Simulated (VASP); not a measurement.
# EuO (rocksalt type) (Fm-3m) in VASP: notebook

Runs on EuO (rocksalt type). Level: PBE. Tasks: electric field gradients.

Everything below comes from runs of VASP 6.6.1. Logs are shortened: lines on timing, memory, paths and dates and some standing lists are left out, and cuts for length are marked.

### Step 1. The cell of the first run

The structure is cubic, space group Fm-3m (No. 225). The conventional cell has a = 5.018 Å, b = 5.018 Å, c = 5.018 Å, α = 90.00°, β = 90.00°, γ = 90.00°. Within 3.3 Å of Eu (site symmetry m-3m) lie 6 O at 2.51 Å. Within 3.3 Å of O (site symmetry m-3m) lie 6 Eu at 2.51 Å.

### Step 2. Electric field gradients, PBE, collinear spin, ferromagnetic start (15.80 Å³/atom)

INCAR

```
SYSTEM = EuO
PREC = Accurate
ENCUT = 520
EDIFF = 1E-8
ISMEAR = -1
SIGMA = 0.05
LREAL = .False.
LASPH = .True.
NELM = 200
ALGO = Normal
ISIF = 2
LWAVE = .False.
LCHARG = .False.
ISPIN = 2
MAGMOM = 7 0
LORBIT = 11
LMAXMIX = 6
GGA = PE
LEFG = .True.
NBANDS = 22
GGA_COMPAT = .False.
```

KPOINTS

```
regular mesh
0
Gamma
  14 14 14
  0 0 0
```

POSCAR

```
EuO
1.0
    0.0000000000      2.5091180633      2.5091180633
    2.5091180633      0.0000000000      2.5091180633
    2.5091180633      2.5091180633      0.0000000000
Eu O
1 1
Direct
    0.0000000000      0.0000000000      0.0000000000
    0.5000000000      0.5000000000      0.5000000000
```

Potentials or basis: VASP PAW PBE potentials, release 64 (Eu, O).

The run is started by

```console
$ cat potpaw_PBE.64/Eu/POTCAR potpaw_PBE.64/O/POTCAR > POTCAR
$ mpirun -np 1 vasp_std > vasp.out
```

OUTCAR:

```text
SYSTEM = EuO
   PREC = Accurate
   ENCUT = 520
   EDIFF = 1E-8
   ISMEAR = -1
   LREAL = .False.
   LASPH = .True.
   NELM = 200
   ISIF = 2
   ISPIN = 2
   LORBIT = 11
   GGA = PE

 ion  position               nearest neighbor table
   1  0.000  0.000  0.000-   2 2.51   2 2.51   2 2.51   2 2.51   2 2.51   2 2.51
   2  0.500  0.500  0.500-   1 2.51   1 2.51   1 2.51   1 2.51   1 2.51   1 2.51

  LATTYP: Found a face centered cubic cell.
 ALAT       =     5.0182361266

  Lattice vectors:

 A1 = (   0.0000000000,   2.5091180633,   2.5091180633)
 A2 = (   2.5091180633,   0.0000000000,   2.5091180633)
 A3 = (   2.5091180633,   2.5091180633,   0.0000000000)

Analysis of symmetry for initial positions (statically):
=====================================================================
 Subroutine PRICEL returns:
 Original cell was already a primitive cell.

 Routine SETGRP: Setting up the symmetry group for a
 face centered cubic supercell.

 Subroutine GETGRP returns: Found 48 space group operations
 (whereof 48 operations were pure point group operations)
 out of a pool of 48 trial point group operations.

The static configuration has the point symmetry O_h .

Analysis of symmetry for dynamics (positions and initial velocities):
=====================================================================
 Subroutine PRICEL returns:
 Original cell was already a primitive cell.

 Routine SETGRP: Setting up the symmetry group for a
 face centered cubic supercell.

 Subroutine GETGRP returns: Found 48 space group operations
 (whereof 48 operations were pure point group operations)
 out of a pool of 48 trial point group operations.

The dynamic configuration has the point symmetry O_h .

Analysis of structural, dynamic, and magnetic symmetry:
=====================================================================
 Subroutine PRICEL returns:
 Original cell was already a primitive cell.

 Routine SETGRP: Setting up the symmetry group for a
 face centered cubic supercell.

 Subroutine GETGRP returns: Found 48 space group operations
[... 756 lines left out ...]
     21      11.7173      0.00000
     22      18.1231      0.00000

 [... further k-points ...]

 spin component 2

 k-point     1 :       0.0000    0.0000    0.0000
  band No.  band energies     occupation
      1     -33.3093      1.00000
      2     -13.8936      1.00000
      3     -12.3438      1.00000
      4     -12.3438      1.00000
      5     -12.3438      1.00000
      6       1.1972      1.00000
[... 589 lines left out ...]
     21      12.7870      0.00000
     22      19.7986      0.00000

 [... further k-points ...]

------------------------ aborting loop because EDIFF is reached ----------------------------------------

  FORCE on cell =-STRESS in cart. coord.  units (eV):
  Direction    XX          YY          ZZ          XY          YZ          ZX
  --------------------------------------------------------------------------------------
  -------------------------------------------------------------------------------------
  Total        0.4636048      0.4636048      0.4636048      0.0000000     -0.0000000      0.0000000
  in kB       23.5106798     23.5106798     23.5106798      0.0000000     -0.0000000      0.0000000
  external PRESSURE =      23.5106798 kB  Pullay stress =       0.0000000 kB

 VOLUME and BASIS-vectors are now :
 -----------------------------------------------------------------------------
  energy-cutoff  :      520.00
  volume of cell :       31.59
      direct lattice vectors                 reciprocal lattice vectors
     0.000000000  2.509118063  2.509118063    -0.199273206  0.199273206  0.199273206
     2.509118063  0.000000000  2.509118063     0.199273206 -0.199273206  0.199273206
     2.509118063  2.509118063  0.000000000     0.199273206  0.199273206 -0.199273206

 POSITION                                       TOTAL-FORCE (eV/Angst)
 -----------------------------------------------------------------------------------
      0.00000      0.00000      0.00000         0.000000      0.000000      0.000000
      2.50912      2.50912      2.50912        -0.000000     -0.000000     -0.000000
 -----------------------------------------------------------------------------------
    total drift:                                0.000000      0.000000      0.000000

  FREE ENERGIE OF THE ION-ELECTRON SYSTEM (eV)
  ---------------------------------------------------
  free  energy   TOTEN  =       -22.0383543288 eV

  energy  without entropy=      -22.0260523187  energy(sigma->0) =      -22.03220332

 Electric field gradients (V/A^2)
---------------------------------------------------------------------
 ion       V_xx      V_yy      V_zz      V_xy      V_xz      V_yz
---------------------------------------------------------------------
   1       0.000    -0.000    -0.000     0.001     0.001     0.001
   2       0.000     0.000     0.000    -0.002    -0.002    -0.002
---------------------------------------------------------------------

 Electric field gradients after diagonalization (V/A^2)
 (convention: |V_zz| > |V_xx| > |V_yy|)
----------------------------------------------------------------------
 ion       V_xx      V_yy      V_zz     asymmetry (V_yy - V_xx)/ V_zz
----------------------------------------------------------------------
   1      -0.001    -0.001     0.002       0.000
   2       0.002     0.002    -0.005       0.000
----------------------------------------------------------------------

           NMR quadrupolar parameters

 Cq : quadrupolar parameter    Cq=e*Q*V_zz/h
 eta: asymmetry parameters     (V_yy - V_xx)/ V_zz
 Q  : nuclear electric quadrupole moment in mb (millibarn)
----------------------------------------------------------------------
 ion       Cq(MHz)       eta       Q (mb)
----------------------------------------------------------------------
   1       0.000       0.000       1.000
   2      -0.000       0.000       1.000
----------------------------------------------------------------------

 total charge

# of ion       s       p       d       f       tot
--------------------------------------------------
    1        2.034   5.771   0.451   6.589  14.844
    2        1.557   3.419   0.000   0.000   4.976
--------------------------------------------------
tot          3.590   9.190   0.451   6.589  19.820

 magnetization (x)

# of ion       s       p       d       f       tot
--------------------------------------------------
    1       -0.012  -0.104   0.152   6.525   6.561
    2       -0.005  -0.091   0.000   0.000  -0.096
--------------------------------------------------
tot         -0.017  -0.195   0.152   6.525   6.465
```

OSZICAR:

```text
N       E                     dE             d eps       ncg     rms          rms(c)
DAV:   1     0.142517700820E+03    0.14252E+03   -0.89458E+03 12776   0.497E+03
DAV:   2    -0.266966002561E+01   -0.14519E+03   -0.12564E+03 12540   0.408E+02
DAV:   3    -0.188157806513E+02   -0.16146E+02   -0.15689E+02 12726   0.111E+02
DAV:   4    -0.209896385396E+02   -0.21739E+01   -0.21431E+01 17412   0.251E+01
DAV:   5    -0.210429905328E+02   -0.53352E-01   -0.53305E-01 13772   0.577E+00    0.317E+01
DAV:   6    -0.233042184829E+02   -0.22612E+01   -0.13712E+01 13860   0.689E+01    0.293E+01
DAV:   7    -0.219915644914E+02    0.13127E+01   -0.46099E+00 14360   0.629E+01    0.196E+01
DAV:   8    -0.220472832220E+02   -0.55719E-01   -0.39653E-01 14854   0.708E+00    0.106E+01
DAV:   9    -0.220440645136E+02    0.32187E-02   -0.11736E-01 16234   0.530E+00    0.425E+00
DAV:  10    -0.220475285618E+02   -0.34640E-02   -0.73168E-02 14458   0.494E+00    0.247E+00
DAV:  11    -0.220381256911E+02    0.94029E-02   -0.18330E-02 13056   0.237E+00    0.723E-01
DAV:  12    -0.220383811280E+02   -0.25544E-03   -0.16839E-03 17192   0.568E-01    0.346E-01
DAV:  13    -0.220383806412E+02    0.48680E-06   -0.49752E-04 16526   0.392E-01    0.984E-02
DAV:  14    -0.220383546599E+02    0.25981E-04   -0.45153E-05 15644   0.102E-01    0.571E-02
DAV:  15    -0.220383558448E+02   -0.11849E-05   -0.13308E-05 15396   0.476E-02    0.267E-02
DAV:  16    -0.220383544827E+02    0.13621E-05   -0.30104E-06 15844   0.294E-02    0.120E-02
DAV:  17    -0.220383543313E+02    0.15147E-06   -0.67629E-07 15786   0.120E-02    0.588E-03
DAV:  18    -0.220383543288E+02    0.24361E-08   -0.64114E-08 14876   0.179E-03
   1 F= -.22038354E+02 E0= -.22032203E+02  d E =-.123020E-01  mag=     6.9279
```

stdout:

```text
POSCAR found type information on POSCAR EuO
 POSCAR found :  2 types and       2 ions
 scaLAPACK will be used
 LDA part: xc-table for (Slater+PW92), standard interpolation
 POSCAR, INCAR and KPOINTS ok, starting setup
 FFT: planning ... GRIDC
 FFT: planning ... GRID_SOFT
 FFT: planning ... GRID
 WAVECAR not read
 entering main loop
ion   1

ion   2
```

It took 4.1 min on 1 thread of Oxide Virtual Turin-like, shared host; peak memory 0.24 GiB.

Results:

* Free energy: -22.0384 eV
* Pressure: 2.4 GPa
* Net moment: 6.93 μB per cell
* Site moments: Eu +6.56; O -0.10 μB
* Largest electric field gradient by atom: under 0.05 V/Å² on every atom
* Valence electrons inside the program's atomic spheres: Eu 14.84; O 4.98

Caveat: spin-orbit coupling is left out, which moves the levels of the heavy elements; a cell with one magnetic atom can't hold antiferromagnetic order, which such compounds often take; semilocal functionals describe open f shells poorly, which spoils levels, moments and volumes. With open d or f shells a metallic result of PBE can be an artefact of self-interaction; +U or a hybrid may open a gap.

[end of part 1 of 2]
